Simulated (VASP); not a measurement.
# Sn (Immm) in VASP: notebook

The runs below take Sn through single point, relaxation of cell and atoms, with PBE, PBE+D3(BJ).

Program: VASP 6.6.1. These are calculated values, not measurements. Logs are shortened: lines on timing, memory, paths and dates and some standing lists are left out, and cuts for length are marked.

## 1. The cell of the first run

It takes space group Immm (No. 71, orthorhombic). The conventional cell has a = 3.453 Å, b = 3.551 Å, c = 4.677 Å, α = 90.00°, β = 90.00°, γ = 90.00°. Sn (site symmetry mmm) has 14 Sn at 3.41 to 4.68 Å within 4.7 Å.

## 2. Single point, PBE

File INCAR:

```
ALGO     = Normal         # electronic algorithm
EDIFF    = 1E-6           # SCF threshold, eV
ENCUT    = 520            # plane-wave cutoff, eV
GGA      = PE             # functional
ISIF     = 2              # what is computed and relaxed
ISMEAR   = 0              # smearing method
LASPH    = True           # aspherical terms in the spheres
LCHARG   = True           # write CHGCAR
LELF     = True           # ELF
LREAL    = False          # projectors in reciprocal space
LVHAR    = True         
LWAVE    = False          # write WAVECAR
NBANDS   = 13             # bands
NELM     = 100            # most SCF steps
PREC     = Accurate       # precision mode
SIGMA    = 0.025          # smearing width, eV
```

File KPOINTS:

```
k-points
0
Gamma
  11 11 11
```

File POSCAR:

```
Sn
1.0
   -1.7265390000      1.7755470000      2.3383420000
    1.7265390000     -1.7755470000      2.3383420000
    1.7265390000      1.7755470000     -2.3383420000
Sn
1
Direct
    0.0000000000      0.0000000000      0.0000000000
```

Potentials or basis: VASP PAW PBE potentials, release 64 (Sn_d).

Command:

```
$ cat potpaw_PBE.64/Sn_d/POTCAR > POTCAR
$ mpirun -np 1 vasp_std > vasp.out
```

OUTCAR:

```text
EDIFF = 1E-6
   ENCUT = 520
   GGA = PE
   ISIF = 2
   ISMEAR = 0
   LASPH = True
   LREAL = False
   NELM = 100
   PREC = Accurate

 ion  position               nearest neighbor table
   1  0.000  0.000  0.000-

  LATTYP: Found a body centered orthorhombic cell.
 ALAT       =     3.4530780000
 B/A-ratio  =     1.0283851103
 C/A-ratio  =     1.3543522620

  Lattice vectors:

 A1 = (  -1.7265390000,   1.7755470000,   2.3383420000)
 A2 = (   1.7265390000,  -1.7755470000,   2.3383420000)
 A3 = (   1.7265390000,   1.7755470000,  -2.3383420000)

Analysis of symmetry for initial positions (statically):
=====================================================================
 Subroutine PRICEL returns:
 Original cell was already a primitive cell.

 Routine SETGRP: Setting up the symmetry group for a
 body centered orthorhombic supercell.

 Subroutine GETGRP returns: Found  8 space group operations
 (whereof  8 operations were pure point group operations)
 out of a pool of  8 trial point group operations.

The static configuration has the point symmetry D_2h.

Analysis of symmetry for dynamics (positions and initial velocities):
=====================================================================
 Subroutine PRICEL returns:
 Original cell was already a primitive cell.

 Routine SETGRP: Setting up the symmetry group for a
 body centered orthorhombic supercell.

 Subroutine GETGRP returns: Found  8 space group operations
 (whereof  8 operations were pure point group operations)
 out of a pool of  8 trial point group operations.

The dynamic configuration has the point symmetry D_2h.

 Subroutine INISYM returns: Found  8 space group operations
 (whereof  8 operations are pure point group operations),
 and found     1 'primitive' translations

----------------------------------------------------------------------------------------

                                     Primitive cell

  volume of cell :      28.6732

  direct lattice vectors                    reciprocal lattice vectors
    -1.726539000  1.775547000  2.338342000     0.000000000  0.281603359  0.213826720
     1.726539000 -1.775547000  2.338342000     0.289596702  0.000000000  0.213826720
     1.726539000  1.775547000 -2.338342000     0.289596702  0.281603359  0.000000000

  length of vectors
     3.406075069  3.406075069  3.406075069     0.353584952  0.359983494  0.403938983

  position of ions in fractional coordinates (direct lattice)
     0.000000000  0.000000000  0.000000000

  ion indices of the primitive-cell ions
   primitive index   ion index
                 1           1

----------------------------------------------------------------------------------------

 KPOINTS: k-points

Automatic generation of k-mesh.
 Grid dimensions read from file:
 generate k-points for:   11   11   11

 Generating k-lattice:

  Cartesian coordinates                     Fractional coordinates (reciprocal lattice)
     0.000000000  0.025600305  0.019438793     0.090909091  0.000000000 -0.000000000
     0.026326973  0.000000000  0.019438793     0.000000000  0.090909091  0.000000000
     0.026326973  0.025600305  0.000000000    -0.000000000  0.000000000  0.090909091

  Length of vectors
     0.032144087  0.032725772  0.036721726

  Shift w.r.t. Gamma in fractional coordinates (k-lattice)
     0.000000000  0.000000000  0.000000000

 Subroutine IBZKPT returns following result:
 ===========================================

 Found    216 irreducible k-points:

 Following reciprocal coordinates:
            Coordinates               Weight
  0.000000  0.000000  0.000000      1.000000
  0.090909  0.000000  0.000000      4.000000
  0.181818 -0.000000  0.000000      4.000000
  0.272727  0.000000  0.000000      4.000000
  0.363636 -0.000000  0.000000      4.000000
  0.454545  0.000000  0.000000      4.000000
[... 16 lines left out ...]
  0.454545  0.181818  0.000000      8.000000
 -0.454545  0.181818  0.000000      8.000000
 [... further k-points ...]
   k-points           NKPTS =    216   k-points in BZ     NKDIM =    216   number of bands    NBANDS=     13
   number of dos      NEDOS =    301   number of ions     NIONS =      1
   total plane-waves  NPLWV =  21952
   dimension x,y,z NGX =    28 NGY =   28 NGZ =   28
   dimension x,y,z NGXF=    56 NGYF=   56 NGZF=   56
   ions per type =               1
   NGX,Y,Z   is equivalent  to a cutoff of  13.67, 13.67, 13.67 a.u.
   NGXF,Y,Z  is equivalent  to a cutoff of  27.33, 27.33, 27.33 a.u.
 SYSTEM =  unknown system
   PREC   = accura    normal or accurate (medium, high low for compatibility)
   ISTART =      0    job   : 0-new  1-cont  2-samecut
   ICHARG =      2    charge: 1-file 2-atom 10-const
   ISPIN  =      1    spin polarized calculation?
   LNONCOLLINEAR =      F non collinear calculations
   LSORBIT =      F    spin-orbit coupling
   LASPH  =      T    aspherical Exc in radial PAW
   ENCUT  =  520.0 eV  38.22 Ry    6.18 a.u.   6.33  6.33  6.33*2*pi/ulx,y,z
   NELM   =    100;   NELMIN=  2; NELMDL= -5     # of ELM steps
   EDIFF  = 0.1E-05   stopping-criterion for ELM
   LREAL  =      F    real-space projection
   EDIFFG = 0.1E-04   stopping-criterion for IOM
   NSW    =      0    number of steps for IOM
   IBRION =     -1    ionic relax: 0-MD 1-quasi-New 2-CG
   NFREE  =      0    steps in history (QN), initial steepest desc. (CG)
   ISIF   =      2    stress and relaxation
   ISYM   =      2    0-nonsym 1-usesym 2-fastsym
   POTIM  = 0.5000    time-step for ionic-motion
   TEBEG  =    0.0;   TEEND  =   0.0 temperature during run
   PSTRESS=    0.0 pullay stress
   NELECT =      14.0000    total number of electrons
   NUPDOWN=      -1.0000    fix difference up-down
   EMIN   =  10.00;   EMAX   =-10.00  energy-range for DOS
   EFERMI =   0.00;   METHOD = LEGACY
   ISMEAR =     0;   SIGMA  =   0.03  broadening in eV -4-tet -1-fermi 0-gaus
   EFERMI_NEDOS =   21; number of points for ismear=-14 and -15
   IALGO  =     38    algorithm
   IMIX   =      4    mixing-type and parameters
     AMIX     =   0.40;   BMIX     =  1.00
     AMIX_MAG =   1.60;   BMIX_MAG =  1.00
  volume/ion in A,a.u.               =      28.67       193.50
  Fermi-wavevector in a.u.,A,eV,Ry     =   1.289116  2.436076 22.610433  1.661820
  Thomas-Fermi vector in A             =   2.421028
   LORBIT       =      0    0 simple, 1 ext, 2 COOP (PROOUT), +10 PAW based schemes
   GGA     = PE    functional components
   LHFCALC =     F    Hartree Fock is set to
   AEXX    =    0.0000 exact exchange contribution
   IVDW    =     0    specifies the selected vdW correction
   LEPSILON=     F    determine dielectric tensor
   LRPA    =     F    only Hartree local field effects (RPA)
 non-spin polarized calculation
 Gauss-broadening in eV      SIGMA  =   0.03
  energy-cutoff  :      520.00
  volume of cell :       28.67
 maximum number of plane-waves:       788
 NGX is ok and might be reduce to    28

 number of electron      13.9999998 magnetization

 Free energy of the ion-electron system (eV)
  ---------------------------------------------------
  ext. energy  EPLUGINS =         0.00000000
  ---------------------------------------------------
  free energy    TOTEN  =        -3.78625148 eV

  energy without entropy =       -3.78606216  energy(sigma->0) =       -3.78615682

 E-fermi :   7.5266     XC(G=0): -10.1143

 val. band max:        7.5008280896   @ k =   0.1818   0.1818   0.1818
 cond. band min:       7.5326820188   @ k =  -0.1818   0.3636   0.0000
 fundamental gap:      0.0318539293
 Fermi energy:         7.5266026648

 k-point     1 :       0.0000    0.0000    0.0000
  band No.  band energies     occupation
      1     -14.0506      2.00000
      2     -14.0351      2.00000
      3     -14.0159      2.00000
      4     -13.9873      2.00000
      5     -13.9523      2.00000
      6      -3.2499      2.00000
      7      14.5424      0.00000
      8      14.6862      0.00000
      9      15.0918      0.00000
     10      18.1243      0.00000
     11      18.6351      0.00000
     12      19.1449      0.00000
     13      19.3030      0.00000

 k-point     2 :       0.0909    0.0000    0.0000
  band No.  band energies     occupation
      1     -14.0468      2.00000
      2     -14.0296      2.00000
      3     -14.0146      2.00000
      4     -13.9856      2.00000
      5     -13.9532      2.00000
      6      -3.0904      2.00000
      7      12.9775      0.00000
      8      14.4889      0.00000
      9      14.7845      0.00000
     10      17.4936      0.00000
     11      19.2371      0.00000
     12      19.7075      0.00000
     13      20.7338      0.00000

 k-point     3 :       0.1818   -0.0000    0.0000
  band No.  band energies     occupation
      1     -14.0392      2.00000
      2     -14.0229      2.00000
      3     -14.0118      2.00000
      4     -13.9730      2.00000
      5     -13.9526      2.00000
      6      -2.6122      2.00000
      7      10.2675      0.00000
      8      14.1477      0.00000
      9      14.1766      0.00000
     10      17.1477      0.00000
     11      19.6384      0.00000
     12      19.6402      0.00000
     13      20.5558      0.00000

 k-point     4 :       0.2727    0.0000    0.0000
  band No.  band energies     occupation
      1     -14.0340      2.00000
      2     -14.0254      2.00000
      3     -14.0113      2.00000
      4     -13.9449      2.00000
      5     -13.9442      2.00000
      6      -1.8208      2.00000
      7       7.6248      0.00000
      8      13.5181      0.00000
      9      13.8649      0.00000
     10      16.9870      0.00000
     11      18.7580      0.00000
     12      18.8130      0.00000
     13      20.3973      0.00000

 k-point     5 :       0.3636   -0.0000    0.0000
  band No.  band energies     occupation
      1     -14.0329      2.00000
      2     -14.0313      2.00000
      3     -14.0144      2.00000
      4     -13.9297      2.00000
      5     -13.9153      2.00000
      6      -0.7471      2.00000
      7       5.2742      2.00000
      8      13.0450      0.00000
      9      13.6388      0.00000
     10      17.0088      0.00000
     11      18.0850      0.00000
     12      18.0970      0.00000
     13      19.3959      0.00000
[... 257 lines left out ...]
 k-point    22 :       0.3636    0.1818    0.0000
  band No.  band energies     occupation
      1     -14.0378      2.00000
      2     -14.0082      2.00000
      3     -13.9892      2.00000
      4     -13.9344      2.00000
      5     -13.9188      2.00000
      6       0.6617      2.00000
      7       4.4484      2.00000
      8       9.0609      0.00000
      9      12.5587      0.00000
     10      15.7754      0.00000
     11      19.5681      0.00000
     12      20.5444      0.00000
     13      22.6913      0.00000

 k-point    23 :       0.4545    0.1818    0.0000
  band No.  band energies     occupation
      1     -14.0446      2.00000
      2     -14.0054      2.00000
      3     -13.9879      2.00000
      4     -13.9369      2.00000
      5     -13.9084      2.00000
      6       1.1277      2.00000
      7       3.8076      2.00000
      8       9.3703      0.00000
      9      11.9797      0.00000
     10      15.1775      0.00000
     11      19.8623      0.00000
     12      21.1344      0.00000
     13      22.8015      0.00000

 k-point    24 :      -0.4545    0.1818    0.0000
  band No.  band energies     occupation
      1     -14.0502      2.00000
      2     -14.0108      2.00000
      3     -13.9835      2.00000
      4     -13.9452      2.00000
      5     -13.9066      2.00000
      6       0.1298      2.00000
      7       5.2453      2.00000
      8       9.9836      0.00000
      9      11.6672      0.00000
     10      14.8934      0.00000
     11      19.9232      0.00000
     12      20.9641      0.00000
     13      22.3509      0.00000

 [... further k-points ...]
[... 5 lines left out ...]
  --------------------------------------------------------------------------------------
  -------------------------------------------------------------------------------------
  Total       -0.0528170     -0.4099964     -0.1080593      0.0000000      0.0000000      0.0000000
  in kB       -2.9512590    -22.9094143     -6.0380424      0.0000000      0.0000000      0.0000000
  external PRESSURE =     -10.6329052 kB  Pullay stress =       0.0000000 kB

 VOLUME and BASIS-vectors are now :
 -----------------------------------------------------------------------------
  energy-cutoff  :      520.00
  volume of cell :       28.67
      direct lattice vectors                 reciprocal lattice vectors
    -1.726539000  1.775547000  2.338342000     0.000000000  0.281603359  0.213826720
     1.726539000 -1.775547000  2.338342000     0.289596702  0.000000000  0.213826720
     1.726539000  1.775547000 -2.338342000     0.289596702  0.281603359  0.000000000

 POSITION                                       TOTAL-FORCE (eV/Angst)
 -----------------------------------------------------------------------------------
      0.00000      0.00000      0.00000         0.000000      0.000000      0.000000
 -----------------------------------------------------------------------------------
    total drift:                               -0.000000     -0.000000     -0.000000

  FREE ENERGIE OF THE ION-ELECTRON SYSTEM (eV)
  ---------------------------------------------------
  free  energy   TOTEN  =        -3.7862514835 eV

  energy  without entropy=       -3.7860621560  energy(sigma->0) =       -3.78615682
```

Wall time 62 s (1 thread of Intel Xeon Platinum 8259CL at 2.50GHz (Skylake/Cascade Lake), shared host); peak memory 0.21 GiB.

Results:

- Free energy: -3.7863 eV
- Pressure: -1.1 GPa
- Band gap on the k mesh: zero (bands 7 and 8 overlap by 8.80 eV)

Stress tensor (GPa, compression positive):
```
-0.30  0.00  0.00
 0.00 -2.29  0.00
 0.00  0.00 -0.60
```

Caveat: spin-orbit coupling is left out, which moves the levels of the heavy elements.

## 3. Relaxation of cell and atoms, PBE+D3(BJ)

File INCAR:

```
SYSTEM = Sn
  PREC = Accurate
  ENCUT = 600
  EDIFF = 1E-6
  ISMEAR = -1
  SIGMA = 0.05
  LREAL = .FALSE.
  LASPH = .TRUE.
  NELM = 60
  ALGO = Normal
  ISIF = 3
  LWAVE = .FALSE.
  LCHARG = .FALSE.
  GGA = PE
  IVDW = 12
  IBRION = 2
  NSW = 60
  EDIFFG = -0.01
```

File KPOINTS:

```
Automatic mesh
0
G
  11 11 11
  0 0 0
```

POSCAR is that of step 2.

Potentials or basis: VASP PAW PBE potentials, release 64 (Sn_d).

Command:

```
$ cat potpaw_PBE.64/Sn_d/POTCAR > POTCAR
$ mpirun -np 1 vasp_std > vasp.out
```

Wall time 5.8 min (1 thread of Intel Xeon Platinum 8259CL at 2.50GHz (Skylake/Cascade Lake), shared host); peak memory 0.24 GiB.

Results (log left out):

* Free energy: -4.1745 eV
* Relaxed volume: 26.86 Å³/atom
* Relaxed cell: a = 3.341 Å, b = 3.341 Å, c = 3.341 Å, α = 118.76°, β = 118.74°, γ = 92.18°
* Space group after relaxing (to 0.1 Å): I4/mmm (No. 139)
* Energy gained by relaxing: 21.7 meV/atom
* Ionic steps: 12
* Pressure after relaxing: 0.0 GPa
* Band gap on the k mesh: zero (bands 7 and 8 overlap by 9.68 eV)
* Dispersion energy per atom: -0.390 eV

Step by step:
```csv
step,energy change (eV),largest force (eV/Å),pressure (GPa),volume (Å³)
1,0.0000,0.0000,-3.04,28.67
2,-0.0200,0.0000,0.67,26.48
3,-0.0206,0.0000,0.17,26.75
4,-0.0206,0.0000,0.08,26.78
5,-0.0214,0.0000,0.07,26.81
6,-0.0216,0.0000,0.08,26.83
7,-0.0216,0.0000,0.03,26.84
8,-0.0216,0.0000,0.00,26.83
9,-0.0216,0.0000,0.02,26.83
10,-0.0216,0.0000,0.01,26.83
11,-0.0216,0.0000,0.01,26.84
12,-0.0217,0.0000,0.03,26.86
```

Final structure:
```yaml
crystal:
  lattice:
    - [-1.70178, 1.70248, 2.31732]
    - [1.70178, -1.70248, 2.31732]
    - [1.70178, 1.70248, -2.31732]
  atoms:
    - { symbol: Sn, position: [0.00000, 0.00000, 0.00000] }
```

Levels at points of the mesh, in eV from the Fermi level:
```
           k point  band 5  band 6  band 7  band 8  band 9  band 10
(0.00, 0.00, 0.00)  -21.46  -11.21    7.78    7.84    7.85    10.65
```

Caveat: spin-orbit coupling is left out, which moves the levels of the heavy elements.

The gap in the log of VASP goes by the Fermi energy; the results here count the filled bands.